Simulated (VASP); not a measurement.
# Be2S (P-6m2) in VASP: single point with PBE

Aim: the single point of Be2S with PBE.

Program: VASP 6.6.1. These are calculated values, not measurements. Logs are shortened: lines on timing, memory, paths and dates and some standing lists are left out, and cuts for length are marked.

### Step 1. The cell of the first run

The structure is hexagonal, space group P-6m2 (No. 187). Conventional cell: a = 3.257 Å, b = 3.257 Å, c = 4.452 Å, α = 90.00°, β = 90.00°, γ = 120.00°. Within 2.8 Å of Be (site symmetry 3m) lie 2 Be at 2.09 to 2.37 Å and 3 S at 2.22 Å. Within 2.9 Å of S (site symmetry -6m2) lie 6 Be at 2.22 Å.

### Step 2. Single point, PBE

Contents of INCAR:

```
  ALGO = Normal
  EDIFF = 1E-6
  ENCUT = 600
  GGA = PE
  GGA_COMPAT = F
  ISIF = 2
  ISMEAR = 0
  LASPH = T
  LCHARG = T
  LELF = T
  LREAL = F
  LVHAR = T
  LWAVE = F
  NBANDS = 12
  NELM = 120
  PREC = Accurate
  SIGMA = 0.1
```

Contents of KPOINTS:

```
k-points
0
Gamma
  6 6 4
```

Contents of POSCAR:

```
Be2S
1.0
    3.2571756693      0.0000000000      0.0000000000
   -1.6285878347      2.8207968742      0.0000000000
    0.0000000000      0.0000000000      4.4524756216
Be S
2 1
Direct
    0.3333333333      0.6666666667      0.7342918731
    0.3333333333      0.6666666667      0.2657081269
    0.0000000000      0.0000000000      0.0000000000
```

Potentials or basis: VASP PAW PBE potentials, release 64 (Be, S).

Command:

```
cat potpaw_PBE.64/Be/POTCAR potpaw_PBE.64/S/POTCAR > POTCAR
mpirun -np 1 vasp_std > vasp.out
```

OUTCAR:

```text
EDIFF = 1E-6
   ENCUT = 600
   GGA = PE
   ISIF = 2
   ISMEAR = 0
   LASPH = T
   LREAL = F
   NELM = 120
   PREC = Accurate

 ion  position               nearest neighbor table
   1  0.333  0.667  0.734-   2 2.09   3 2.22   3 2.22   3 2.22   2 2.37
   2  0.333  0.667  0.266-   1 2.09   3 2.22   3 2.22   3 2.22   1 2.37
   3  0.000  0.000  0.000-   1 2.22   2 2.22   1 2.22   2 2.22   1 2.22   2 2.22

  LATTYP: Found a hexagonal cell.
 ALAT       =     3.2571756693
 C/A-ratio  =     1.3669743587

  Lattice vectors:

 A1 = (   3.2571756693,   0.0000000000,   0.0000000000)
 A2 = (  -1.6285878347,   2.8207968742,   0.0000000000)
 A3 = (   0.0000000000,   0.0000000000,   4.4524756216)

Analysis of symmetry for initial positions (statically):
=====================================================================
 Subroutine PRICEL returns:
 Original cell was already a primitive cell.

 Routine SETGRP: Setting up the symmetry group for a
 hexagonal supercell.

 Subroutine GETGRP returns: Found 12 space group operations
 (whereof 12 operations were pure point group operations)
 out of a pool of 24 trial point group operations.

The static configuration has the point symmetry D_3h.

Analysis of symmetry for dynamics (positions and initial velocities):
=====================================================================
 Subroutine PRICEL returns:
 Original cell was already a primitive cell.

 Routine SETGRP: Setting up the symmetry group for a
 hexagonal supercell.

 Subroutine GETGRP returns: Found 12 space group operations
 (whereof 12 operations were pure point group operations)
 out of a pool of 24 trial point group operations.

The dynamic configuration has the point symmetry D_3h.

 Subroutine INISYM returns: Found 12 space group operations
 (whereof 12 operations are pure point group operations),
 and found     1 'primitive' translations

----------------------------------------------------------------------------------------

                                     Primitive cell

  volume of cell :      40.9086

  direct lattice vectors                    reciprocal lattice vectors
     3.257175669  0.000000000  0.000000000     0.307014451  0.177254876  0.000000000
    -1.628587835  2.820796874  0.000000000     0.000000000  0.354509752  0.000000000
     0.000000000  0.000000000  4.452475622     0.000000000  0.000000000  0.224594155
[... 90 lines left out ...]
   POTIM  = 0.5000    time-step for ionic-motion
   TEBEG  =    0.0;   TEEND  =   0.0 temperature during run
   PSTRESS=    0.0 pullay stress
   NELECT =      10.0000    total number of electrons
   NUPDOWN=      -1.0000    fix difference up-down
   EMIN   =  10.00;   EMAX   =-10.00  energy-range for DOS
   EFERMI =   0.00;   METHOD = LEGACY
   ISMEAR =     0;   SIGMA  =   0.10  broadening in eV -4-tet -1-fermi 0-gaus
   EFERMI_NEDOS =   21; number of points for ismear=-14 and -15
   IALGO  =     38    algorithm
   IMIX   =      4    mixing-type and parameters
     AMIX     =   0.40;   BMIX     =  1.00
     AMIX_MAG =   1.60;   BMIX_MAG =  1.00
  volume/ion in A,a.u.               =      13.64        92.02
  Fermi-wavevector in a.u.,A,eV,Ry     =   1.023615  1.934352 14.256017  1.047788
  Thomas-Fermi vector in A             =   2.157358
   LORBIT       =      0    0 simple, 1 ext, 2 COOP (PROOUT), +10 PAW based schemes
   GGA     = PE    functional components
   LHFCALC =     F    Hartree Fock is set to
   AEXX    =    0.0000 exact exchange contribution
   IVDW    =     0    specifies the selected vdW correction
   LEPSILON=     F    determine dielectric tensor
   LRPA    =     F    only Hartree local field effects (RPA)
 non-spin polarized calculation
 Gauss-broadening in eV      SIGMA  =   0.10
  energy-cutoff  :      600.00
  volume of cell :       40.91
 maximum number of plane-waves:      1397
 NGX is ok and might be reduce to    28

 number of electron      10.0000000 magnetization

 Free energy of the ion-electron system (eV)
  ---------------------------------------------------
  ext. energy  EPLUGINS =         0.00000000
  ---------------------------------------------------
  free energy    TOTEN  =       -11.61832104 eV

  energy without entropy =      -11.61588352  energy(sigma->0) =      -11.61710228

 E-fermi :   5.4001     XC(G=0):  -9.5905

 val. band max:        5.3755757451   @ k =   0.0000   0.0000   0.5000
 cond. band min:       5.7681846599   @ k =   0.3333   0.3333   0.2500
 fundamental gap:      0.3926089148
 Fermi energy:         5.4000870092

 k-point     1 :       0.0000    0.0000    0.0000
  band No.  band energies     occupation
      1     -10.7907      2.00000
      2      -0.6094      2.00000
      3       1.7018      2.00000
      4       2.8287      2.00000
      5       2.8287      2.00000
      6       8.1941      0.00000
      7       9.4386      0.00000
      8       9.4386      0.00000
      9      12.9256      0.00000
     10      12.9256      0.00000
     11      14.7607      0.00000
     12      16.3052      0.00000
[... 286 lines left out ...]
 k-point    21 :       0.3333    0.3333    0.5000
  band No.  band energies     occupation
      1      -8.5562      2.00000
      2      -2.5642      2.00000
      3      -1.3593      2.00000
      4       0.1700      2.00000
      5       4.2289      2.00000
      6       4.8614      2.00000
      7      11.3117      0.00000
      8      12.0587      0.00000
      9      12.2186      0.00000
     10      13.2982      0.00000
     11      13.7073      0.00000
     12      15.8562      0.00000

------------------------ aborting loop because EDIFF is reached ----------------------------------------

  FORCE on cell =-STRESS in cart. coord.  units (eV):
  Direction    XX          YY          ZZ          XY          YZ          ZX
  --------------------------------------------------------------------------------------
  -------------------------------------------------------------------------------------
  Total        0.0126789      0.0126789     -0.1744802     -0.0000000      0.0000000     -0.0000000
  in kB        0.4965674      0.4965674     -6.8334846     -0.0000000      0.0000000     -0.0000000
  external PRESSURE =      -1.9467833 kB  Pullay stress =       0.0000000 kB

 VOLUME and BASIS-vectors are now :
 -----------------------------------------------------------------------------
  energy-cutoff  :      600.00
  volume of cell :       40.91
      direct lattice vectors                 reciprocal lattice vectors
     3.257175669  0.000000000  0.000000000     0.307014451  0.177254876  0.000000000
    -1.628587835  2.820796874  0.000000000     0.000000000  0.354509752  0.000000000
     0.000000000  0.000000000  4.452475622     0.000000000  0.000000000  0.224594155

 POSITION                                       TOTAL-FORCE (eV/Angst)
 -----------------------------------------------------------------------------------
     -0.00000      1.88053      3.26942         0.000000      0.000000      0.006677
     -0.00000      1.88053      1.18306         0.000000      0.000000     -0.006677
      0.00000      0.00000      0.00000        -0.000000     -0.000000      0.000000
 -----------------------------------------------------------------------------------
    total drift:                               -0.000000      0.000000      0.000000

  FREE ENERGIE OF THE ION-ELECTRON SYSTEM (eV)
  ---------------------------------------------------
  free  energy   TOTEN  =       -11.6183210413 eV

  energy  without entropy=      -11.6158835176  energy(sigma->0) =      -11.61710228
```

Wall time 7.6 s (1 thread of Intel Xeon (Emerald Rapids), shared host); peak memory 0.16 GiB.

What came out:

| Quantity | Value |
| --- | --- |
| Free energy | -11.6183 eV |
| Pressure | -0.2 GPa |
| Largest force | 0.007 eV/Å |
| Band gap on the k mesh | zero (bands 5 and 6 overlap by 0.51 eV) |

Forces on the atoms (eV/Å):
```
Be   0.000  0.000  0.007
Be   0.000  0.000 -0.007
S    0.000  0.000  0.000
```

Stress tensor (GPa, compression positive):
```
 0.05  0.00  0.00
 0.00  0.05  0.00
 0.00  0.00 -0.68
```

Caveat: the k points lie up to 0.37 Å⁻¹ apart, too coarse for converged energies and pressures of a metal; semilocal functionals underestimate gaps, and a narrow one can read as zero.

The gap in the log of VASP goes by the Fermi energy; the results here count the filled bands.